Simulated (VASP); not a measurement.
Write the native input for VASP 6.6.1 that does the following.

```
Task                   : single point
Functional             : PBEsol
Potentials or basis    : VASP PAW PBE potentials, release 64 (Se, Mo_sv)
Cutoff                 : 400 eV
k mesh                 : 9 × 9 × 1
Occupations            : gaussian, width 0.5 eV
Spin                   : no spin polarisation
Dipole correction      : yes
Further INCAR settings : ALGO = Normal; EDIFF = 1e-06; NBANDS = 49; NELMDL = -8
```

The structure of MoSe2 lies in POSCAR:

```
MoSe2
1.0
    3.2693322436      0.0000000000      0.0000000000
   -1.6346661218      2.8313247764      0.0000000000
    0.0000000000      0.0000000000     31.4378149134
Se Mo
6 3
Direct
    0.6666666667      0.3333333333      0.2385661987
    0.6666666667      0.3333333333      0.3444455589
    0.3333333333      0.6666666667      0.4470603199
    0.3333333333      0.6666666667      0.5529396801
    0.6666666667      0.3333333333      0.6555544411
    0.6666666667      0.3333333333      0.7614338013
    0.3333333333      0.6666666667      0.2915058788
    0.6666666667      0.3333333333      0.5000000000
    0.3333333333      0.6666666667      0.7084941212
```

These files were run (other wordings do the same):

INCAR

```
SYSTEM = MoSe2
PREC = Accurate
ENCUT = 400
EDIFF = 1E-6
ISMEAR = 0
SIGMA = 0.5
LREAL = .FALSE.
LASPH = .TRUE.
NELM = 120
ALGO = Normal
ISIF = 2
LWAVE = .FALSE.
LCHARG = .FALSE.
LDIPOL = .TRUE.
IDIPOL = 3
DIPOL = 0.5 0.5 0.500
GGA = PS
NBANDS = 49
GGA_COMPAT = .FALSE.
NELMDL = -8
```

KPOINTS

```
regular mesh
0
G
  9 9 1
  0 0 0
```

Potentials or basis: VASP PAW PBE potentials, release 64 (Se, Mo_sv).

Launch:

```bash
$ cat potpaw_PBE.64/Se/POTCAR potpaw_PBE.64/Mo_sv/POTCAR > POTCAR
$ mpirun -np 1 vasp_std > vasp.out
```

Results of the run:

```json
{"Largest force": "0.056 eV/Å", "Band gap on the k mesh": "1.16 eV (least direct gap 1.52 eV)"}
```

Caveat: so wide a smearing shifts energies and pressures; the PAW data sets were made with another functional, which shifts forces and pressure a little.

Run time: 7.9 min on 1 thread of AMD EPYC 7R13, with other jobs on the host, peak memory 0.37 GiB.
